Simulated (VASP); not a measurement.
# Dy3GaS2 (P4mm) in VASP: single point with PBE

Aim: the single point of Dy3GaS2 with PBE.

All numbers are computed with VASP 6.6.1; they aren't measurements. Logs are shortened: lines on timing, memory, paths and dates and some standing lists are left out, and cuts for length are marked.

**1. The cell of the first run**

It takes space group P4mm (No. 99, tetragonal). The conventional cell has a = 5.174 Å, b = 5.174 Å, c = 5.542 Å, α = 90.00°, β = 90.00°, γ = 90.00°. Dy (site symmetry 2mm) has 4 S at 2.64 to 2.77 Å and 2 Ga at 3.21 Å and 2 Dy at 3.46 Å within 3.5 Å. Within 3.7 Å of Dy (site symmetry 4mm) lie 2 S at 2.69 to 2.85 Å and 4 Dy at 3.46 Å and 4 Ga at 3.68 Å. Within 3.5 Å of Ga (site symmetry 4mm) lie 2 S at 2.65 to 2.89 Å and 4 Dy at 3.21 Å. Within 3.5 Å of S (site symmetry 4mm) lie 6 Dy at 2.64 to 2.85 Å. Within 3.5 Å of S (site symmetry 4mm) lie 2 Ga at 2.65 to 2.89 Å and 4 Dy at 2.77 Å.

The cell was built from a structure type or drawn by symmetry, and may not be a known phase.

**2. Single point, PBE**

File INCAR:

```
PREC = Accurate ; ENCUT = 500
EDIFF = 1E-6 ; ISMEAR = 0
SIGMA = 0.2 ; LREAL = False
LASPH = True ; NELM = 200
ALGO = Normal ; ISIF = 2
LWAVE = False ; LCHARG = True
GGA = PE ; LELF = True
LVHAR = True ; NBANDS = 35
GGA_COMPAT = False ; LMAXMIX = 6
```

File KPOINTS:

```
regular mesh
0
Gamma
  4 4 3
```

File POSCAR:

```
Dy3GaS2
1.0
    5.1742771568      0.0000000000      0.0000000000
    0.0000000000      5.1742771568      0.0000000000
    0.0000000000      0.0000000000      5.5417348339
Dy Ga S
3 1 2
Direct
    0.5000000000      0.0000000000      0.0666014824
    0.0000000000      0.5000000000      0.0666014824
    0.5000000000      0.5000000000      0.6507234813
    0.0000000000      0.0000000000      0.7233716303
    0.5000000000      0.5000000000      0.1648506132
    0.0000000000      0.0000000000      0.2454237904
```

Potentials or basis: VASP PAW PBE potentials, release 64 (Dy_3, Ga_d, S), 4f in core.

The run is started by

```bash
$ cat potpaw_PBE.64/Dy_3/POTCAR potpaw_PBE.64/Ga_d/POTCAR potpaw_PBE.64/S/POTCAR > POTCAR
$ mpirun -np 1 vasp_std > vasp.out
```

OUTCAR:

```text
PREC = Accurate
   ENCUT = 500
   EDIFF = 1E-6
   ISMEAR = 0
   LREAL = False
   LASPH = True
   NELM = 200
   ISIF = 2
   GGA = PE

 ion  position               nearest neighbor table
   1  0.500  0.000  0.067-   5 2.64   5 2.64   6 2.77   6 2.77   4 3.21   4 3.21   3 3.46   3 3.46
                             2 3.66   2 3.66   2 3.66   2 3.66
   2  0.000  0.500  0.067-   5 2.64   5 2.64   6 2.77   6 2.77   4 3.21   4 3.21   3 3.46   3 3.46
                             1 3.66   1 3.66   1 3.66   1 3.66
   3  0.500  0.500  0.651-   5 2.69   5 2.85   2 3.46   1 3.46   1 3.46   2 3.46
   4  0.000  0.000  0.723-   6 2.65   2 3.21   1 3.21   2 3.21   1 3.21
   5  0.500  0.500  0.165-   1 2.64   2 2.64   1 2.64   2 2.64   3 2.69   3 2.85
   6  0.000  0.000  0.245-   4 2.65   2 2.77   1 2.77   2 2.77   1 2.77

  LATTYP: Found a simple tetragonal cell.
 ALAT       =     5.1742771568
 C/A-ratio  =     1.0710162340

  Lattice vectors:

 A1 = (   5.1742771568,   0.0000000000,   0.0000000000)
 A2 = (   0.0000000000,   5.1742771568,   0.0000000000)
 A3 = (   0.0000000000,   0.0000000000,   5.5417348339)

Analysis of symmetry for initial positions (statically):
=====================================================================
 Subroutine PRICEL returns:
 Original cell was already a primitive cell.

 Routine SETGRP: Setting up the symmetry group for a
 simple tetragonal supercell.

 Subroutine GETGRP returns: Found  8 space group operations
 (whereof  8 operations were pure point group operations)
 out of a pool of 16 trial point group operations.

The static configuration has the point symmetry C_4v.

Analysis of symmetry for dynamics (positions and initial velocities):
=====================================================================
 Subroutine PRICEL returns:
 Original cell was already a primitive cell.

 Routine SETGRP: Setting up the symmetry group for a
 simple tetragonal supercell.

 Subroutine GETGRP returns: Found  8 space group operations
 (whereof  8 operations were pure point group operations)
 out of a pool of 16 trial point group operations.

The dynamic configuration has the point symmetry C_4v.

 Subroutine INISYM returns: Found  8 space group operations
 (whereof  8 operations are pure point group operations),
 and found     1 'primitive' translations

----------------------------------------------------------------------------------------

                                     Primitive cell

  volume of cell :     148.3697

  direct lattice vectors                    reciprocal lattice vectors
     5.174277157  0.000000000  0.000000000     0.193263710  0.000000000  0.000000000
     0.000000000  5.174277157  0.000000000     0.000000000  0.193263710  0.000000000
     0.000000000  0.000000000  5.541734834     0.000000000  0.000000000  0.180448908

  length of vectors
     5.174277157  5.174277157  5.541734834     0.193263710  0.193263710  0.180448908

  position of ions in fractional coordinates (direct lattice)
     0.500000000  0.000000000  0.066601482
     0.000000000  0.500000000  0.066601482
     0.500000000  0.500000000  0.650723481
     0.000000000  0.000000000  0.723371630
     0.500000000  0.500000000  0.164850613
     0.000000000  0.000000000  0.245423790

  ion indices of the primitive-cell ions
   primitive index   ion index
                 1           1
                 2           2
                 3           3
                 4           4
                 5           5
                 6           6

----------------------------------------------------------------------------------------

 KPOINTS: regular mesh

Automatic generation of k-mesh.
 Grid dimensions read from file:
 generate k-points for:    4    4    3

 Generating k-lattice:

  Cartesian coordinates                     Fractional coordinates (reciprocal lattice)
     0.048315928  0.000000000  0.000000000     0.250000000  0.000000000  0.000000000
     0.000000000  0.048315928  0.000000000     0.000000000  0.250000000  0.000000000
     0.000000000  0.000000000  0.060149636     0.000000000  0.000000000  0.333333333

  Length of vectors
     0.048315928  0.048315928  0.060149636

  Shift w.r.t. Gamma in fractional coordinates (k-lattice)
     0.000000000  0.000000000  0.000000000

 Subroutine IBZKPT returns following result:
 ===========================================

 Found     12 irreducible k-points:

 Following reciprocal coordinates:
            Coordinates               Weight
  0.000000  0.000000  0.000000      1.000000
  0.250000  0.000000  0.000000      4.000000
  0.500000  0.000000  0.000000      2.000000
  0.250000  0.250000  0.000000      4.000000
  0.500000  0.250000  0.000000      4.000000
  0.500000  0.500000  0.000000      1.000000
  0.000000  0.000000  0.333333      2.000000
  0.250000  0.000000  0.333333      8.000000
  0.500000  0.000000  0.333333      4.000000
  0.250000  0.250000  0.333333      8.000000
  0.500000  0.250000  0.333333      8.000000
  0.500000  0.500000  0.333333      2.000000
   k-points           NKPTS =     12   k-points in BZ     NKDIM =     12   number of bands    NBANDS=     35
   number of dos      NEDOS =    301   number of ions     NIONS =      6
   total plane-waves  NPLWV =  64000
   dimension x,y,z NGX =    40 NGY =   40 NGZ =   40
   dimension x,y,z NGXF=    80 NGYF=   80 NGZF=   80
   ions per type =               3   1   2
   NGX,Y,Z   is equivalent  to a cutoff of  12.85, 12.85, 12.00 a.u.
   NGXF,Y,Z  is equivalent  to a cutoff of  25.70, 25.70, 24.00 a.u.
 SYSTEM =  unknown system
   PREC   = accura    normal or accurate (medium, high low for compatibility)
   ISTART =      0    job   : 0-new  1-cont  2-samecut
   ICHARG =      2    charge: 1-file 2-atom 10-const
   ISPIN  =      1    spin polarized calculation?
   LNONCOLLINEAR =      F non collinear calculations
   LSORBIT =      F    spin-orbit coupling
   LASPH  =      T    aspherical Exc in radial PAW
   ENCUT  =  500.0 eV  36.75 Ry    6.06 a.u.   9.43  9.43 10.10*2*pi/ulx,y,z
   NELM   =    200;   NELMIN=  2; NELMDL= -5     # of ELM steps
   EDIFF  = 0.1E-05   stopping-criterion for ELM
   LREAL  =      F    real-space projection
   EDIFFG = 0.1E-04   stopping-criterion for IOM
   NSW    =      0    number of steps for IOM
   IBRION =     -1    ionic relax: 0-MD 1-quasi-New 2-CG
   NFREE  =      0    steps in history (QN), initial steepest desc. (CG)
   ISIF   =      2    stress and relaxation
   ISYM   =      2    0-nonsym 1-usesym 2-fastsym
   POTIM  = 0.5000    time-step for ionic-motion
   TEBEG  =    0.0;   TEEND  =   0.0 temperature during run
   PSTRESS=    0.0 pullay stress
   NELECT =      52.0000    total number of electrons
   NUPDOWN=      -1.0000    fix difference up-down
   EMIN   =  10.00;   EMAX   =-10.00  energy-range for DOS
   EFERMI =   0.00;   METHOD = LEGACY
   ISMEAR =     0;   SIGMA  =   0.20  broadening in eV -4-tet -1-fermi 0-gaus
   EFERMI_NEDOS =   21; number of points for ismear=-14 and -15
   IALGO  =     38    algorithm
   IMIX   =      4    mixing-type and parameters
     AMIX     =   0.40;   BMIX     =  1.00
     AMIX_MAG =   1.60;   BMIX_MAG =  1.00
  volume/ion in A,a.u.               =      24.73       166.87
  Fermi-wavevector in a.u.,A,eV,Ry     =   1.154235  2.181188 18.126477  1.332258
  Thomas-Fermi vector in A             =   2.290873
   LORBIT       =      0    0 simple, 1 ext, 2 COOP (PROOUT), +10 PAW based schemes
   GGA     = PE    functional components
   LHFCALC =     F    Hartree Fock is set to
   AEXX    =    0.0000 exact exchange contribution
   IVDW    =     0    specifies the selected vdW correction
   LEPSILON=     F    determine dielectric tensor
   LRPA    =     F    only Hartree local field effects (RPA)
 non-spin polarized calculation
 Gauss-broadening in eV      SIGMA  =   0.20
  energy-cutoff  :      500.00
  volume of cell :      148.37
 maximum number of plane-waves:      3793
 NGX is ok and might be reduce to    40
   NGX = 19   NGY = 19   NGZ = 21

 number of electron      51.9999992 magnetization

 Free energy of the ion-electron system (eV)
  ---------------------------------------------------
  ext. energy  EPLUGINS =         0.00000000
  ---------------------------------------------------
  free energy    TOTEN  =       -31.53460047 eV

  energy without entropy =      -31.44429509  energy(sigma->0) =      -31.48944778

 E-fermi :   4.5615     XC(G=0):  -9.9577

 val. band max:        4.5571997745   @ k =   0.0000   0.0000   0.0000
 cond. band min:       4.5886551071   @ k =   0.5000   0.0000   0.3333
 fundamental gap:      0.0314553327
 Fermi energy:         4.5614536138

 k-point     1 :       0.0000    0.0000    0.0000
  band No.  band energies     occupation
      1     -19.6238      2.00000
      2     -19.5320      2.00000
      3     -19.5320      2.00000
      4     -19.0723      2.00000
      5     -19.0723      2.00000
      6     -18.9466      2.00000
[... 27 lines left out ...]
     34       8.7143      0.00000
     35       8.7917      0.00000

 k-point     2 :       0.2500    0.0000    0.0000
  band No.  band energies     occupation
      1     -19.6226      2.00000
      2     -19.5288      2.00000
      3     -19.5246      2.00000
      4     -19.0754      2.00000
      5     -19.0404      2.00000
      6     -18.9443      2.00000
[... 27 lines left out ...]
     34       7.9636      0.00000
     35       8.7788      0.00000

 k-point     3 :       0.5000    0.0000    0.0000
  band No.  band energies     occupation
      1     -19.6217      2.00000
      2     -19.5257      2.00000
      3     -19.5156      2.00000
      4     -19.0738      2.00000
      5     -18.9892      2.00000
      6     -18.9442      2.00000
[... 27 lines left out ...]
     34       7.7690      0.00000
     35       7.8823      0.00000
[... 267 lines left out ...]
 k-point    11 :       0.5000    0.2500    0.3333
  band No.  band energies     occupation
      1     -19.7102      2.00000
      2     -19.5256      2.00000
      3     -19.5188      2.00000
      4     -19.1263      2.00000
      5     -19.0489      2.00000
      6     -18.9293      2.00000
[... 27 lines left out ...]
     34       7.8222      0.00000
     35       8.0012      0.00000

 k-point    12 :       0.5000    0.5000    0.3333
  band No.  band energies     occupation
      1     -19.7500      2.00000
      2     -19.5248      2.00000
      3     -19.5248      2.00000
      4     -19.1624      2.00000
      5     -19.1120      2.00000
      6     -18.9137      2.00000
[... 27 lines left out ...]
     34       7.5808      0.00000
     35       7.5808      0.00000

------------------------ aborting loop because EDIFF is reached ----------------------------------------

  FORCE on cell =-STRESS in cart. coord.  units (eV):
  Direction    XX          YY          ZZ          XY          YZ          ZX
  --------------------------------------------------------------------------------------
  -------------------------------------------------------------------------------------
  Total        0.5514305      0.5514305      0.2095010      0.0000000     -0.0000000      0.0000000
  in kB        5.9546503      5.9546503      2.2623072      0.0000000     -0.0000000      0.0000000
  external PRESSURE =       4.7238693 kB  Pullay stress =       0.0000000 kB

 VOLUME and BASIS-vectors are now :
 -----------------------------------------------------------------------------
  energy-cutoff  :      500.00
  volume of cell :      148.37
      direct lattice vectors                 reciprocal lattice vectors
     5.174277157  0.000000000  0.000000000     0.193263710  0.000000000  0.000000000
     0.000000000  5.174277157  0.000000000     0.000000000  0.193263710  0.000000000
     0.000000000  0.000000000  5.541734834     0.000000000  0.000000000  0.180448908

 POSITION                                       TOTAL-FORCE (eV/Angst)
 -----------------------------------------------------------------------------------
      2.58714      0.00000      0.36909        -0.000000     -0.000000     -0.008040
      0.00000      2.58714      0.36909        -0.000000     -0.000000     -0.008040
      2.58714      2.58714      3.60614         0.000000      0.000000      0.041458
      0.00000      0.00000      4.00873        -0.000000     -0.000000     -0.080683
      2.58714      2.58714      0.91356        -0.000000      0.000000     -0.003278
      0.00000      0.00000      1.36007        -0.000000     -0.000000      0.058583
 -----------------------------------------------------------------------------------
    total drift:                               -0.000000      0.000000     -0.000786

  FREE ENERGIE OF THE ION-ELECTRON SYSTEM (eV)
  ---------------------------------------------------
  free  energy   TOTEN  =       -31.5346004723 eV

  energy  without entropy=      -31.4442950901  energy(sigma->0) =      -31.48944778
```

Run time: 52 s. Hardware: 1 thread of Intel Xeon Platinum 8488C (Sapphire Rapids), shared host; peak memory 0.27 GiB.

Results:

* Free energy: -31.5346 eV
* Pressure: 0.5 GPa
* Largest force: 0.081 eV/Å
* Band gap on the k mesh: zero (bands 26 and 27 overlap by 0.90 eV)

Forces in eV/Å, atoms in the order of the input:
```
Dy   0.000  0.000 -0.008
Dy   0.000  0.000 -0.008
Dy   0.000  0.000  0.041
Ga   0.000  0.000 -0.081
S    0.000  0.000 -0.003
S    0.000  0.000  0.059
```

Caveat: the k points lie up to 0.38 Å⁻¹ apart, too coarse for converged energies and pressures of a metal; spin-orbit coupling is left out, which moves the levels of the heavy elements; the 4f electrons are frozen in the core, so they carry no moment and show no levels; the run has no spin polarisation.
